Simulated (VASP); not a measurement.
# AcB (P-6m2) in VASP: notebook

The runs below take AcB through relaxation of shape and atoms at fixed volume, single point, with PBE, LDA.

Everything below comes from runs of VASP 6.6.1. Logs are shortened: lines on timing, memory, paths and dates and some standing lists are left out, and cuts for length are marked.

### 1 The cell of the first run

It takes space group P-6m2 (No. 187, hexagonal). The conventional cell has a = 4.106 Å, b = 4.106 Å, c = 3.423 Å, α = 90.00°, β = 90.00°, γ = 120.00°. Within 3.9 Å of Ac (site symmetry -6m2) lie 6 B at 2.92 Å and 2 Ac at 3.42 Å. Within 3.9 Å of B (site symmetry -6m2) lie 6 Ac at 2.92 Å and 2 B at 3.42 Å.

### 2 Relaxation of shape and atoms at fixed volume, PBE

File INCAR:

```
ALGO = Fast ; EDIFF = 1E-6
EDIFFG = -0.01 ; ENCUT = 600
GGA = PE ; IBRION = 2
ISIF = 4 ; ISMEAR = 0
LASPH = T ; LCHARG = F
LREAL = F ; LWAVE = F
NELM = 100 ; NSW = 60
PREC = Accurate ; SIGMA = 0.05
```

File KPOINTS:

```
k-points
0
Gamma
  10 10 10
```

File POSCAR:

```
AcB
1.0
    4.1060290175      0.0000000000      0.0000000000
   -2.0530145087      3.5559254378      0.0000000000
    0.0000000000      0.0000000000      3.4229968176
Ac B
1 1
Direct
    0.0000000000      0.0000000000      0.0000000000
    0.6666666667      0.3333333333      0.5000000000
```

Potentials or basis: VASP PAW PBE potentials, release 64 (Ac, B).

The run is started by

```
> cat potpaw_PBE.64/Ac/POTCAR potpaw_PBE.64/B/POTCAR > POTCAR
> mpirun -np 1 vasp_std > vasp.out
```

OUTCAR:

```text
EDIFF = 1E-6
   EDIFFG = -0.01
   ENCUT = 600
   GGA = PE
   IBRION = 2
   ISIF = 4
   ISMEAR = 0
   LASPH = T
   LREAL = F
   NELM = 100
   NSW = 60
   PREC = Accurate

 ion  position               nearest neighbor table
   1  0.000  0.000  0.000-   2 2.92   2 2.92   2 2.92   2 2.92   2 2.92   2 2.92
   2  0.667  0.333  0.500-   1 2.92   1 2.92   1 2.92   1 2.92   1 2.92   1 2.92

  LATTYP: Found a hexagonal cell.
 ALAT       =     4.1060290175
 C/A-ratio  =     0.8336513948

  Lattice vectors:

 A1 = (   4.1060290175,   0.0000000000,   0.0000000000)
 A2 = (  -2.0530145087,   3.5559254378,   0.0000000000)
 A3 = (   0.0000000000,   0.0000000000,   3.4229968176)

Analysis of symmetry for initial positions (statically):
=====================================================================
 Subroutine PRICEL returns:
 Original cell was already a primitive cell.

 Routine SETGRP: Setting up the symmetry group for a
 hexagonal supercell.

 Subroutine GETGRP returns: Found 12 space group operations
 (whereof 12 operations were pure point group operations)
 out of a pool of 24 trial point group operations.

The static configuration has the point symmetry D_3h.

Analysis of symmetry for dynamics (positions and initial velocities):
=====================================================================
 Subroutine PRICEL returns:
 Original cell was already a primitive cell.

 Routine SETGRP: Setting up the symmetry group for a
 hexagonal supercell.

 Subroutine GETGRP returns: Found 12 space group operations
 (whereof 12 operations were pure point group operations)
 out of a pool of 24 trial point group operations.

The dynamic configuration has the point symmetry D_3h.

 Subroutine INISYM returns: Found 12 space group operations
 (whereof 12 operations are pure point group operations),
 and found     1 'primitive' translations

----------------------------------------------------------------------------------------

                                     Primitive cell

  volume of cell :      49.9783

  direct lattice vectors                    reciprocal lattice vectors
     4.106029018  0.000000000  0.000000000     0.243544309  0.140610372  0.000000000
    -2.053014509  3.555925438  0.000000000     0.000000000  0.281220745  0.000000000
     0.000000000  0.000000000  3.422996818     0.000000000  0.000000000  0.292141668

  length of vectors
     4.106029018  4.106029017  3.422996818     0.281220745  0.281220745  0.292141668

  position of ions in fractional coordinates (direct lattice)
     0.000000000  0.000000000  0.000000000
     0.666666667  0.333333333  0.500000000

  ion indices of the primitive-cell ions
   primitive index   ion index
                 1           1
                 2           2

----------------------------------------------------------------------------------------

 KPOINTS: k-points

Automatic generation of k-mesh.
 Grid dimensions read from file:
 generate k-points for:   10   10   10

 Generating k-lattice:

  Cartesian coordinates                     Fractional coordinates (reciprocal lattice)
     0.024354431  0.014061037  0.000000000     0.100000000  0.000000000  0.000000000
     0.000000000  0.028122074  0.000000000     0.000000000  0.100000000  0.000000000
     0.000000000  0.000000000  0.029214167     0.000000000  0.000000000  0.100000000

  Length of vectors
     0.028122074  0.028122074  0.029214167

  Shift w.r.t. Gamma in fractional coordinates (k-lattice)
     0.000000000  0.000000000  0.000000000

 Subroutine IBZKPT returns following result:
 ===========================================

 Found     84 irreducible k-points:

 Following reciprocal coordinates:
            Coordinates               Weight
  0.000000  0.000000  0.000000      1.000000
  0.100000  0.000000  0.000000      6.000000
  0.200000  0.000000  0.000000      6.000000
  0.300000  0.000000  0.000000      6.000000
  0.400000 -0.000000  0.000000      6.000000
  0.500000 -0.000000  0.000000      3.000000
[... 16 lines left out ...]
  0.300000  0.100000  0.100000     24.000000
  0.400000  0.100000  0.100000     24.000000
 [... further k-points ...]
   k-points           NKPTS =     84   k-points in BZ     NKDIM =     84   number of bands    NBANDS=     11
   number of dos      NEDOS =    301   number of ions     NIONS =      2
   total plane-waves  NPLWV =  36288
   dimension x,y,z NGX =    36 NGY =   36 NGZ =   28
   dimension x,y,z NGXF=    72 NGYF=   72 NGZF=   56
   ions per type =               1   1
   NGX,Y,Z   is equivalent  to a cutoff of  14.58, 14.58, 13.60 a.u.
   NGXF,Y,Z  is equivalent  to a cutoff of  29.15, 29.15, 27.20 a.u.
 SYSTEM =  unknown system
   PREC   = accura    normal or accurate (medium, high low for compatibility)
   ISTART =      0    job   : 0-new  1-cont  2-samecut
   ICHARG =      2    charge: 1-file 2-atom 10-const
   ISPIN  =      1    spin polarized calculation?
   LNONCOLLINEAR =      F non collinear calculations
   LSORBIT =      F    spin-orbit coupling
   LASPH  =      T    aspherical Exc in radial PAW
   ENCUT  =  600.0 eV  44.10 Ry    6.64 a.u.   8.20  8.20  6.84*2*pi/ulx,y,z
   NELM   =    100;   NELMIN=  2; NELMDL= -5     # of ELM steps
   EDIFF  = 0.1E-05   stopping-criterion for ELM
   LREAL  =      F    real-space projection
   EDIFFG = -.1E-01   stopping-criterion for IOM
   NSW    =     60    number of steps for IOM
   IBRION =      2    ionic relax: 0-MD 1-quasi-New 2-CG
   NFREE  =      1    steps in history (QN), initial steepest desc. (CG)
   ISIF   =      4    stress and relaxation
   ISYM   =      2    0-nonsym 1-usesym 2-fastsym
   POTIM  = 0.5000    time-step for ionic-motion
   TEBEG  =    0.0;   TEEND  =   0.0 temperature during run
   PSTRESS=    0.0 pullay stress
   NELECT =      14.0000    total number of electrons
   NUPDOWN=      -1.0000    fix difference up-down
   EMIN   =  10.00;   EMAX   =-10.00  energy-range for DOS
   EFERMI =   0.00;   METHOD = LEGACY
   ISMEAR =     0;   SIGMA  =   0.05  broadening in eV -4-tet -1-fermi 0-gaus
   EFERMI_NEDOS =   21; number of points for ismear=-14 and -15
   IALGO  =     68    algorithm
   IMIX   =      4    mixing-type and parameters
     AMIX     =   0.40;   BMIX     =  1.00
     AMIX_MAG =   1.60;   BMIX_MAG =  1.00
  volume/ion in A,a.u.               =      24.99       168.63
  Fermi-wavevector in a.u.,A,eV,Ry     =   1.071167  2.024212 15.611303  1.147398
  Thomas-Fermi vector in A             =   2.206899
   LORBIT       =      0    0 simple, 1 ext, 2 COOP (PROOUT), +10 PAW based schemes
   GGA     = PE    functional components
   LHFCALC =     F    Hartree Fock is set to
   AEXX    =    0.0000 exact exchange contribution
   IVDW    =     0    specifies the selected vdW correction
   LEPSILON=     F    determine dielectric tensor
   LRPA    =     F    only Hartree local field effects (RPA)
 conjugate gradient relaxation of ions
 non-spin polarized calculation
 RMM-DIIS sequential band-by-band and
 Gauss-broadening in eV      SIGMA  =   0.05
  energy-cutoff  :      600.00
  volume of cell :       49.98
 maximum number of plane-waves:      1694
 NGX is ok and might be reduce to    36
   NGX = 17   NGY = 17   NGZ = 13

--------------------------------------- Ionic step        1  -------------------------------------------

 number of electron      14.0000000 magnetization

 Free energy of the ion-electron system (eV)
  ---------------------------------------------------
  ext. energy  EPLUGINS =         0.00000000
  ---------------------------------------------------
  free energy    TOTEN  =        -9.29801675 eV

  energy without entropy =       -9.29461074  energy(sigma->0) =       -9.29631374

------------------------ aborting loop because EDIFF is reached ----------------------------------------

  FORCE on cell =-STRESS in cart. coord.  units (eV):
  Direction    XX          YY          ZZ          XY          YZ          ZX
  --------------------------------------------------------------------------------------
  -------------------------------------------------------------------------------------
  Total       -0.0231514     -0.0231514      0.2397717     -0.0000000     -0.0000000      0.0000000
  in kB       -0.7421748     -0.7421748      7.6864783     -0.0000000     -0.0000000      0.0000000
  external PRESSURE =       2.0673762 kB  Pullay stress =       0.0000000 kB

 VOLUME and BASIS-vectors are now :
 -----------------------------------------------------------------------------
  energy-cutoff  :      600.00
  volume of cell :       49.98
      direct lattice vectors                 reciprocal lattice vectors
     4.106029018  0.000000000  0.000000000     0.243544309  0.140610372  0.000000000
    -2.053014509  3.555925438  0.000000000     0.000000000  0.281220745  0.000000000
     0.000000000  0.000000000  3.422996818     0.000000000  0.000000000  0.292141668
[... 37 lines left out ...]
 POSITION                                       TOTAL-FORCE (eV/Angst)
 -----------------------------------------------------------------------------------
      0.00000     -0.00000      0.00000         0.000000      0.000000      0.000000
      2.04868      1.18281      1.71874        -0.000000     -0.000000     -0.000000
 -----------------------------------------------------------------------------------
    total drift:                               -0.000000      0.000000      0.000000

  FREE ENERGIE OF THE ION-ELECTRON SYSTEM (eV)
  ---------------------------------------------------
  free  energy   TOTEN  =        -9.2988811034 eV

  energy  without entropy=       -9.2955651626  energy(sigma->0) =       -9.29722313

--------------------------------------- Ionic step        3  -------------------------------------------

 number of electron      13.9999999 magnetization

 Free energy of the ion-electron system (eV)
  ---------------------------------------------------
  ext. energy  EPLUGINS =         0.00000000
  ---------------------------------------------------
  free energy    TOTEN  =        -9.29918096 eV

  energy without entropy =       -9.29607833  energy(sigma->0) =       -9.29762964

 E-fermi :   5.8792     XC(G=0):  -9.9431

 val. band max:        5.8625369835   @ k =   0.2000   0.0000   0.2000
 cond. band min:       5.8849586209   @ k =   0.2000   0.1000   0.1000
 fundamental gap:      0.0224216374
 Fermi energy:         5.8792114506

 k-point     1 :       0.0000    0.0000    0.0000
  band No.  band energies     occupation
      1     -28.9021      2.00000
      2      -8.3715      2.00000
      3      -8.3715      2.00000
      4      -7.7918      2.00000
      5      -1.2088      2.00000
      6       5.2743      2.00000
      7       5.2743      2.00000
      8       5.6552      2.00000
      9       8.0319      0.00000
     10       8.1648      0.00000
     11      10.3023      0.00000

 k-point     2 :       0.1000    0.0000    0.0000
  band No.  band energies     occupation
      1     -28.8974      2.00000
      2      -8.4904      2.00000
      3      -8.3950      2.00000
      4      -7.7800      2.00000
      5      -1.0113      2.00000
      6       4.9356      2.00000
      7       5.4121      2.00000
      8       5.7838      1.99304
      9       7.8810      0.00000
     10       8.6255      0.00000
     11      10.1259      0.00000
[... 295 lines left out ...]
 k-point    24 :       0.4000    0.1000    0.1000
  band No.  band energies     occupation
      1     -28.8362      2.00000
      2      -9.3305      2.00000
      3      -8.6383      2.00000
      4      -7.9300      2.00000
      5       0.7253      2.00000
      6       4.0143      2.00000
      7       5.8919      0.72025
      8       6.5187      0.00000
      9       7.1369      0.00000
     10       9.5865      0.00000
     11      10.4187      0.00000

 [... further k-points ...]

------------------------ aborting loop because EDIFF is reached ----------------------------------------

  FORCE on cell =-STRESS in cart. coord.  units (eV):
  Direction    XX          YY          ZZ          XY          YZ          ZX
  --------------------------------------------------------------------------------------
  -------------------------------------------------------------------------------------
  Total        0.0592131      0.0592131      0.0776044      0.0000000      0.0000000     -0.0000000
  in kB        1.8982219      1.8982219      2.4878013      0.0000000      0.0000000     -0.0000000
  external PRESSURE =       2.0947483 kB  Pullay stress =       0.0000000 kB

 VOLUME and BASIS-vectors are now :
 -----------------------------------------------------------------------------
  energy-cutoff  :      600.00
  volume of cell :       49.98
      direct lattice vectors                 reciprocal lattice vectors
     4.090014979 -0.000000000  0.000000000     0.244497882  0.141160918  0.000000000
    -2.045007490  3.542056874  0.000000000     0.000000000  0.282321836  0.000000000
    -0.000000000 -0.000000000  3.449854086    -0.000000000 -0.000000000  0.289867332

 POSITION                                       TOTAL-FORCE (eV/Angst)
 -----------------------------------------------------------------------------------
     -0.00000     -0.00000      3.44985         0.000000     -0.000000     -0.000000
      2.04501      1.18069      1.72493        -0.000000      0.000000      0.000000
 -----------------------------------------------------------------------------------
    total drift:                               -0.000000      0.000000      0.000000

  FREE ENERGIE OF THE ION-ELECTRON SYSTEM (eV)
  ---------------------------------------------------
  free  energy   TOTEN  =        -9.2991809552 eV

  energy  without entropy=       -9.2960783260  energy(sigma->0) =       -9.29762964

 reached required accuracy - stopping structural energy minimisation
```

Wall time 71 s (1 thread of Intel Xeon 6975P-C (Granite Rapids), shared host); peak memory 0.26 GiB.

Results:

| Property | Result |
| --- | --- |
| Free energy | -9.2992 eV |
| Energy gained by relaxing | 0.6 meV/atom |
| Ionic steps | 3 |
| Pressure after relaxing | 0.2 GPa |
| Band gap on the k mesh | zero (bands 7 and 8 overlap by 0.90 eV) |

The path:
```tsv
step	energy change (eV)	largest force (eV/Å)	pressure (GPa)	volume (Å³)
1	0.0000	0.0000	0.21	49.98
2	-0.0009	0.0000	0.21	49.98
3	-0.0012	0.0000	0.21	49.98
```

Final structure:
```xyz
2
Lattice="4.0900 0.0000 0.0000 -2.0450 3.5421 0.0000 0.0000 0.0000 3.4499" Properties=species:S:1:pos:R:3 pbc="T T T"
Ac    0.0000    0.0000    3.4499
B     2.0450    1.1807    1.7249
```

Levels at points of the mesh, in eV from the Fermi level:
```csv
k point,band 4,band 5,band 6,band 7,band 8,band 9,band 10,band 11
"(0.00, 0.00, 0.00)",-13.67,-7.09,-0.60,-0.60,-0.22,2.15,2.29,4.42
"(0.50, 0.00, 0.00)",-13.55,-5.28,-1.93,0.19,0.89,0.93,4.02,4.97
"(0.00, 0.00, 0.50)",-13.95,-4.07,-3.03,-0.17,-0.17,2.80,2.80,3.30
"(0.50, 0.00, 0.50)",-14.14,-5.70,-1.63,-1.20,-0.51,3.02,5.05,5.24
```

Caveat: spin-orbit coupling is left out, which moves the levels of the heavy elements.

(Part 1 of 2 ends here.)

The gap in the log of VASP goes by the Fermi energy; the results here count the filled bands.